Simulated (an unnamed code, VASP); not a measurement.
# Two plane-wave programs on Si3C

```
Si C
1.0
     2.75052    0.00000    0.00000
     0.00000    2.75052    0.00000
     0.00000    0.00000    6.15130
Si C
3 1
Direct
  0.00000 0.00000 0.00000
  0.50000 0.50000 0.30878
  0.50000 0.50000 0.69122
  0.00000 0.00000 0.50000
```

Alike in both runs: task relaxation of cell and atoms; functional PBE; k mesh 16 × 16 × 8; occupations gaussian, width 0.1 eV; no spin polarisation.

|  | VASP | unnamed code |
| --- | --- | --- |
| version | VASP 6.6.1 | unnamed code |
| potentials or method | VASP PAW PBE potentials, release 64 (Si, C) | scalar-relativistic, plane waves, PAW |
| plane-wave cutoff (eV) | 600 | 420 |
| valence electrons in the cell | 16 | 16 |

|  | VASP | unnamed code | unnamed code less VASP |
| --- | --- | --- | --- |
| gap on the k mesh at the Fermi level, each at its own relaxed structure (eV) | none | none | - |
| relaxed volume (Å³/atom) | 11.62 | 11.62 | +0.004 |
| relaxed length of the cell vector where the two differ most in proportion (Å) | 6.164 | 6.166 | +0.0024 |

A gap of «none» marks a metal or a gap that the smearing closes.

Noted on VASP's run: too few bands were computed for a metal, which touches its energy and stress.

Cost of the runs:

|  | VASP | unnamed code |
| --- | --- | --- |
| wall time | not given | 46 s |
| run on | 1 core | 1 thread |
| processor | Intel Xeon 6975P-C (Granite Rapids) | Intel Xeon at 2.7 GHz |
| launch command | `mpirun -np 1 vasp_std > vasp.out` | `dft run input.yaml --threads 1 --pin off --max-ram 2560MiB --backend cpu --events-out ev --progress --plain --runs-dir out` |

Each time is that of a single run on a host shared with other jobs, which can slow it. The unnamed code's time covers its whole relaxation, of 5 steps. The unnamed code was a development build.
